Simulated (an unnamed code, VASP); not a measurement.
## One calculation of TlBr, two programs

The input INCAR:

```
PREC = Accurate
ENCUT = 500
EDIFF = 1E-6
ISMEAR = 0
SIGMA = 0.05
LREAL = F
LASPH = T
NELM = 120
ALGO = Normal
ISIF = 2
LWAVE = F
LCHARG = F
GGA = PE
NBANDS = 17
GGA_COMPAT = F
```

File KPOINTS:

```
regular mesh
0
Gamma
  4 4 4
```

File POSCAR:

```
TlBr
1.0
    3.9949064678      0.0000000000      0.0000000000
    0.0000000000      3.9949064678      0.0000000000
    0.0000000000      0.0000000000      3.9949064678
Tl Br
1 1
Direct
    0.0000000000      0.0000000000      0.0000000000
    0.5000000000      0.5000000000      0.5000000000
```

Input for the unnamed code:

```yaml
crystal:
  lattice:
    - [3.9949064678, 0.0, 0.0]
    - [0.0, 3.9949064678, 0.0]
    - [0.0, 0.0, 3.9949064678]
  atoms:
    - { symbol: Tl, position: [0.0, 0.0, 0.0] }
    - { symbol: Br, position: [0.5, 0.5, 0.5] }
kpoints:
  mp_grid: { grid: [4, 4, 4] }
hamiltonian:
  xc: pbe
scf:
  occupations: { method: gaussian, width: 0.05 }
  n_extra_bands: 4
output:
  forces: true
  stress: true
  eigenvalues: true
```

Alike in both runs: task single point; functional PBE; k mesh 4 × 4 × 4; occupations gaussian, width 0.05 eV; no spin polarisation.

|  | VASP | unnamed code |
| --- | --- | --- |
| version | VASP 6.6.1 | unnamed code |
| potentials or method | VASP PAW PBE potentials, release 64 (Tl_d, Br) | plane waves |
| plane-wave cutoff (eV) | 500 | 420 |
| valence electrons in the cell | 20 | 20 |

```csv
,VASP,unnamed code,unnamed code less VASP
gap on the k mesh at the Fermi level (eV),1.88,1.88,-0.006
pressure (GPa),1.0,1.1,+0.03
```

With one functional, cell and mesh, what is left measures potentials, basis and numerics.

Spin-orbit coupling is off throughout.

Run times:

|  | unnamed code | VASP |
| --- | --- | --- |
| wall time | 2.5 s | not given |
| run on | 4 threads | 1 core |
| processor | not recorded | AMD EPYC 7R13 (Zen 3) |
| launch command | `dft run input.yaml --threads 4 --pin off --max-ram 3686MiB --backend cpu --events-out ev --progress --plain --runs-dir out` | `mpirun -np 1 vasp_std > vasp.out` |

Each time is that of a single run on a host shared with other jobs, which can slow it. A run may also have computed things that aren't shown. The unnamed code was a development build.
